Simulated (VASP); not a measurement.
# ReP (P6_3/mmc) in VASP: a series of runs, part 2 of 2

VASP 6.6.1. Earlier steps stand in the parts before.

## (4) Single point, PBE

This run uses another cell than the first one, of 15.45 Å³/atom.

INCAR

```
  PREC = Accurate
  ENCUT = 520
  EDIFF = 1E-6
  ISMEAR = 0
  SIGMA = 0.05
  LREAL = False
  LASPH = True
  NELM = 80
  ALGO = Normal
  ISIF = 2
  LWAVE = False
  LCHARG = False
  GGA = PE
  NBANDS = 20
```

KPOINTS

```
regular mesh
0
Gamma
  12 12 8
```

POSCAR

```
ReP
1.0
    3.7472295005      0.0000000000      0.0000000000
   -1.8736147502      3.2451959413      0.0000000000
    0.0000000000      0.0000000000      5.0812720099
Re P
2 2
Direct
    0.0000000000      0.0000000000      0.0000000000
    0.0000000000      0.0000000000      0.5000000000
    0.3333333333      0.6666666667      0.2500000000
    0.6666666667      0.3333333333      0.7500000000
```

Potentials or basis: VASP PAW PBE potentials, release 64 (Re, P).

Started as:

```bash
$ cat potpaw_PBE.64/Re/POTCAR potpaw_PBE.64/P/POTCAR > POTCAR
$ mpirun -np 1 vasp_std > vasp.out
```

OUTCAR:

```text
PREC = Accurate
   ENCUT = 520
   EDIFF = 1E-6
   ISMEAR = 0
   LREAL = False
   LASPH = True
   NELM = 80
   ISIF = 2
   GGA = PE

 ion  position               nearest neighbor table
   1  0.000  0.000  0.000-   3 2.51   4 2.51   4 2.51   3 2.51   4 2.51   3 2.51   2 2.54   2 2.54

   2  0.000  0.000  0.500-   3 2.51   4 2.51   4 2.51   3 2.51   4 2.51   3 2.51   1 2.54   1 2.54

   3  0.333  0.667  0.250-   1 2.51   2 2.51   1 2.51   2 2.51   1 2.51   2 2.51
   4  0.667  0.333  0.750-   1 2.51   2 2.51   1 2.51   2 2.51   1 2.51   2 2.51

  LATTYP: Found a hexagonal cell.
 ALAT       =     3.7472295005
 C/A-ratio  =     1.3560076876

  Lattice vectors:

 A1 = (   3.7472295005,   0.0000000000,   0.0000000000)
 A2 = (  -1.8736147502,   3.2451959413,   0.0000000000)
 A3 = (   0.0000000000,   0.0000000000,   5.0812720099)

Analysis of symmetry for initial positions (statically):
=====================================================================
 Subroutine PRICEL returns:
 Original cell was already a primitive cell.

 Routine SETGRP: Setting up the symmetry group for a
 hexagonal supercell.

 Subroutine GETGRP returns: Found 24 space group operations
 (whereof 12 operations were pure point group operations)
 out of a pool of 24 trial point group operations.

The static configuration has the point symmetry D_3d.
 The point group associated with its full space group is D_6h.

Analysis of symmetry for dynamics (positions and initial velocities):
=====================================================================
 Subroutine PRICEL returns:
 Original cell was already a primitive cell.

 Routine SETGRP: Setting up the symmetry group for a
 hexagonal supercell.

 Subroutine GETGRP returns: Found 24 space group operations
 (whereof 12 operations were pure point group operations)
 out of a pool of 24 trial point group operations.

The dynamic configuration has the point symmetry D_3d.
 The point group associated with its full space group is D_6h.

 Subroutine INISYM returns: Found 24 space group operations
 (whereof 12 operations are pure point group operations),
 and found     1 'primitive' translations

----------------------------------------------------------------------------------------

                                     Primitive cell

  volume of cell :      61.7908

  direct lattice vectors                    reciprocal lattice vectors
     3.747229501  0.000000000  0.000000000     0.266863826  0.154073902  0.000000000
    -1.873614750  3.245195941  0.000000000     0.000000000  0.308147803  0.000000000
     0.000000000  0.000000000  5.081272010     0.000000000  0.000000000  0.196801116

  length of vectors
     3.747229501  3.747229501  5.081272010     0.308147803  0.308147803  0.196801116

  position of ions in fractional coordinates (direct lattice)
     0.000000000  0.000000000  0.000000000
     0.000000000  0.000000000  0.500000000
     0.333333333  0.666666667  0.250000000
     0.666666667  0.333333333  0.750000000

  ion indices of the primitive-cell ions
   primitive index   ion index
                 1           1
                 2           2
                 3           3
                 4           4

----------------------------------------------------------------------------------------

 KPOINTS: regular mesh

Automatic generation of k-mesh.
 Grid dimensions read from file:
 generate k-points for:   12   12    8

 Generating k-lattice:

  Cartesian coordinates                     Fractional coordinates (reciprocal lattice)
     0.022238652  0.012839492  0.000000000     0.083333333  0.000000000  0.000000000
     0.000000000  0.025678984  0.000000000     0.000000000  0.083333333  0.000000000
     0.000000000  0.000000000  0.024600139     0.000000000  0.000000000  0.125000000

  Length of vectors
     0.025678984  0.025678984  0.024600139

  Shift w.r.t. Gamma in fractional coordinates (k-lattice)
     0.000000000  0.000000000  0.000000000

 Subroutine IBZKPT returns following result:
 ===========================================

 Found     95 irreducible k-points:

 Following reciprocal coordinates:
            Coordinates               Weight
  0.000000  0.000000  0.000000      1.000000
  0.083333  0.000000  0.000000      6.000000
  0.166667  0.000000  0.000000      6.000000
  0.250000  0.000000  0.000000      6.000000
  0.333333  0.000000  0.000000      6.000000
  0.416667  0.000000  0.000000      6.000000
[... 16 lines left out ...]
  0.250000  0.000000  0.125000     12.000000
  0.333333  0.000000  0.125000     12.000000
 [... further k-points ...]
   k-points           NKPTS =     95   k-points in BZ     NKDIM =     95   number of bands    NBANDS=     20
   number of dos      NEDOS =    301   number of ions     NIONS =      4
   total plane-waves  NPLWV =  31360
   dimension x,y,z NGX =    28 NGY =   28 NGZ =   40
   dimension x,y,z NGXF=    56 NGYF=   56 NGZF=   80
   ions per type =               2   2
   NGX,Y,Z   is equivalent  to a cutoff of  12.42, 12.42, 13.09 a.u.
   NGXF,Y,Z  is equivalent  to a cutoff of  24.84, 24.84, 26.17 a.u.
 SYSTEM =  unknown system
   PREC   = accura    normal or accurate (medium, high low for compatibility)
   ISTART =      0    job   : 0-new  1-cont  2-samecut
   ICHARG =      2    charge: 1-file 2-atom 10-const
   ISPIN  =      1    spin polarized calculation?
   LNONCOLLINEAR =      F non collinear calculations
   LSORBIT =      F    spin-orbit coupling
   LASPH  =      T    aspherical Exc in radial PAW
   ENCUT  =  520.0 eV  38.22 Ry    6.18 a.u.   6.97  6.97  9.45*2*pi/ulx,y,z
   NELM   =     80;   NELMIN=  2; NELMDL= -5     # of ELM steps
   EDIFF  = 0.1E-05   stopping-criterion for ELM
   LREAL  =      F    real-space projection
   EDIFFG = 0.1E-04   stopping-criterion for IOM
   NSW    =      0    number of steps for IOM
   IBRION =     -1    ionic relax: 0-MD 1-quasi-New 2-CG
   NFREE  =      0    steps in history (QN), initial steepest desc. (CG)
   ISIF   =      2    stress and relaxation
   ISYM   =      2    0-nonsym 1-usesym 2-fastsym
   POTIM  = 0.5000    time-step for ionic-motion
   TEBEG  =    0.0;   TEEND  =   0.0 temperature during run
   PSTRESS=    0.0 pullay stress
   NELECT =      24.0000    total number of electrons
   NUPDOWN=      -1.0000    fix difference up-down
   EMIN   =  10.00;   EMAX   =-10.00  energy-range for DOS
   EFERMI =   0.00;   METHOD = LEGACY
   ISMEAR =     0;   SIGMA  =   0.05  broadening in eV -4-tet -1-fermi 0-gaus
   EFERMI_NEDOS =   21; number of points for ismear=-14 and -15
   IALGO  =     38    algorithm
   IMIX   =      4    mixing-type and parameters
     AMIX     =   0.40;   BMIX     =  1.00
     AMIX_MAG =   1.60;   BMIX_MAG =  1.00
  volume/ion in A,a.u.               =      15.45       104.25
  Fermi-wavevector in a.u.,A,eV,Ry     =   1.194457  2.257197 19.411822  1.426729
  Thomas-Fermi vector in A             =   2.330447
   LORBIT       =      0    0 simple, 1 ext, 2 COOP (PROOUT), +10 PAW based schemes
   GGA     = PE    functional components
   LHFCALC =     F    Hartree Fock is set to
   AEXX    =    0.0000 exact exchange contribution
   IVDW    =     0    specifies the selected vdW correction
   LEPSILON=     F    determine dielectric tensor
   LRPA    =     F    only Hartree local field effects (RPA)
 non-spin polarized calculation
 Gauss-broadening in eV      SIGMA  =   0.05
  energy-cutoff  :      520.00
  volume of cell :       61.79
 maximum number of plane-waves:      1685
 NGX is ok and might be reduce to    28

 number of electron      23.9999999 magnetization

 Free energy of the ion-electron system (eV)
  ---------------------------------------------------
  ext. energy  EPLUGINS =         0.00000000
  ---------------------------------------------------
  free energy    TOTEN  =       -35.27680719 eV

  energy without entropy =      -35.27187189  energy(sigma->0) =      -35.27433954

 E-fermi :   8.1982     XC(G=0): -12.1157

 val. band max:        8.1974588974   @ k =   0.2500   0.2500   0.3750
 cond. band min:       8.2036501090   @ k =   0.5000   0.0000   0.2500
 fundamental gap:      0.0061912116
 Fermi energy:         8.1981797304

 k-point     1 :       0.0000    0.0000    0.0000
  band No.  band energies     occupation
      1      -5.7568      2.00000
      2      -1.7162      2.00000
      3       0.8686      2.00000
      4       2.0689      2.00000
      5       2.0689      2.00000
      6       2.8668      2.00000
[... 12 lines left out ...]
     19      14.3206      0.00000
[... 513 lines left out ...]
      4       2.2733      2.00000
      5       2.3327      2.00000
      6       3.3028      2.00000
[... 12 lines left out ...]
     19      13.5431      0.00000
     20      15.8977      0.00000

 [... further k-points ...]
[... 5 lines left out ...]
  --------------------------------------------------------------------------------------
  -------------------------------------------------------------------------------------
  Total        0.2268540      0.2268540      0.0016937      0.0000000      0.0000000      0.0000000
  in kB        5.8821127      5.8821127      0.0439156      0.0000000      0.0000000      0.0000000
  external PRESSURE =       3.9360470 kB  Pullay stress =       0.0000000 kB

 VOLUME and BASIS-vectors are now :
 -----------------------------------------------------------------------------
  energy-cutoff  :      520.00
  volume of cell :       61.79
      direct lattice vectors                 reciprocal lattice vectors
     3.747229501  0.000000000  0.000000000     0.266863826  0.154073902  0.000000000
    -1.873614750  3.245195941  0.000000000     0.000000000  0.308147803  0.000000000
     0.000000000  0.000000000  5.081272010     0.000000000  0.000000000  0.196801116

 POSITION                                       TOTAL-FORCE (eV/Angst)
 -----------------------------------------------------------------------------------
      0.00000      0.00000      0.00000         0.000000      0.000000      0.000000
      0.00000      0.00000      2.54064         0.000000      0.000000      0.000000
     -0.00000      2.16346      1.27032        -0.000000      0.000000      0.000000
      1.87361      1.08173      3.81095         0.000000     -0.000000     -0.000000
 -----------------------------------------------------------------------------------
    total drift:                               -0.000000     -0.000000     -0.000000

  FREE ENERGIE OF THE ION-ELECTRON SYSTEM (eV)
  ---------------------------------------------------
  free  energy   TOTEN  =       -35.2768071907 eV

  energy  without entropy=      -35.2718718885  energy(sigma->0) =      -35.27433954
```

stdout:

```text
POSCAR found type information on POSCAR ReP
 POSCAR found :  2 types and       4 ions
 scaLAPACK will be used
 LDA part: xc-table for (Slater+PW92), standard interpolation
 POSCAR, INCAR and KPOINTS ok, starting setup
 FFT: planning ... GRIDC
 FFT: planning ... GRID_SOFT
 FFT: planning ... GRID
 WAVECAR not read
 entering main loop
```

Run time: 2.2 min. Hardware: 1 thread of AMD EPYC 9755, shared host; peak memory 0.22 GiB.

What came out:

```yaml
Free_energy: -35.2768 eV
Pressure: 0.4 GPa
Band_gap_on_the_k_mesh: zero (bands 12 and 13 overlap by 1.08 eV)
```

Levels at points of the mesh, in eV from the Fermi level:
```csv
k point,band 8,band 9,band 10,band 11,band 12,band 13,band 14,band 15,band 16,band 17
"(0.00, 0.00, 0.00)",-3.38,-1.83,-1.83,-0.60,-0.60,0.95,1.76,1.76,2.81,6.00
"(0.50, 0.00, 0.00)",-3.47,-2.99,-1.60,-1.01,-0.07,0.24,1.16,1.65,2.65,5.13
"(0.00, 0.00, 0.50)",-4.05,-1.85,-1.85,-1.85,-1.85,-0.54,-0.54,4.09,4.09,4.09
"(0.50, 0.00, 0.50)",-3.68,-1.76,-1.76,-0.48,-0.48,-0.35,-0.35,2.23,2.23,4.41
```

Caveat: spin-orbit coupling is left out, which moves the levels of the heavy elements.

## (5) Overview

```tsv
cell	k mesh	gap on the mesh (eV)	pressure (GPa)
a = 3.862, b = 3.862, c = 5.122 Å, angles 90.0, 90.0, 120.0°, 4 atoms	10 × 10 × 8	none	-12.4
a = 3.909, b = 3.909, c = 5.140 Å, angles 90.0, 90.0, 120.0°, 4 atoms	10 × 10 × 8	none	-16.4
a = 3.747, b = 3.747, c = 5.081 Å, angles 90.0, 90.0, 120.0°, 4 atoms	12 × 12 × 8	none	0.4
```

Alike in all rows: task single point; level PBE; potentials or basis VASP PAW PBE potentials, release 64 (Re, P); no spin polarisation; cutoff (eV) 520; smearing gaussian 0.05 eV.

Caveats: spin-orbit coupling is left out, which moves the levels of the heavy elements; the cell stands under tension (at least some runs).

Total energies depend on the potentials used, so only differences within one code and one set of settings carry meaning.
